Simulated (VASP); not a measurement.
A run of VASP 6.6.1 is set up as follows.

Contents of INCAR:

```
SYSTEM = KBr
PREC = Accurate
ENCUT = 600
EDIFF = 1E-6
ISMEAR = -1
SIGMA = 0.05
LREAL = .False.
LASPH = .True.
NELM = 80
ALGO = Normal
ISIF = 3
LWAVE = .False.
LCHARG = .False.
GGA = RP
IVDW = 12
IBRION = 2
NSW = 60
EDIFFG = -0.01
```

Contents of KPOINTS:

```
regular mesh
0
Gamma
  7 7 7
  0 0 0
```

Contents of POSCAR:

```
KBr
1.0
    0.0000000000      3.3000000000      3.3000000000
    3.3000000000      0.0000000000      3.3000000000
    3.3000000000      3.3000000000      0.0000000000
Br K
1 1
Direct
    0.5000000000      0.5000000000      0.5000000000
    0.0000000000      0.0000000000      0.0000000000
```

Potentials or basis: VASP PAW PBE potentials, release 64 (Br, K_sv).

The run is started by

```console
$ cat potpaw_PBE.64/Br/POTCAR potpaw_PBE.64/K_sv/POTCAR > POTCAR
$ mpirun -np 1 vasp_std > vasp.out
```

(1) Predict the relaxed volume.

(2) What does it give for the space group after relaxing (to 0.1 Å)?

(3) What does it give for the relaxed cell?

(4) Predict the band gap on the k mesh.

Answers

(1) 27.40 Å³/atom.

(2) Fm-3m (No. 225).

(3) a = 4.263 Å, b = 4.263 Å, c = 4.263 Å, α = 60.00°, β = 60.00°, γ = 60.00°.

(4) 5.64 eV.

Caveat: the volume moved by over 15 % at a fixed basis, so the end points are rough; the dispersion term is far too large for a dense solid, which distorts pressure and volume; the PAW data sets were made with another functional, which shifts forces and pressure a little; an odd mesh through Γ misses points on the zone boundary, where band edges can lie.

Run time: the RPBE+D3(BJ) cell relaxation behind this (2 atoms in its input) took 81 s on one MPI rank of Intel Xeon 6975P-C (Granite Rapids). The host was shared with other jobs.
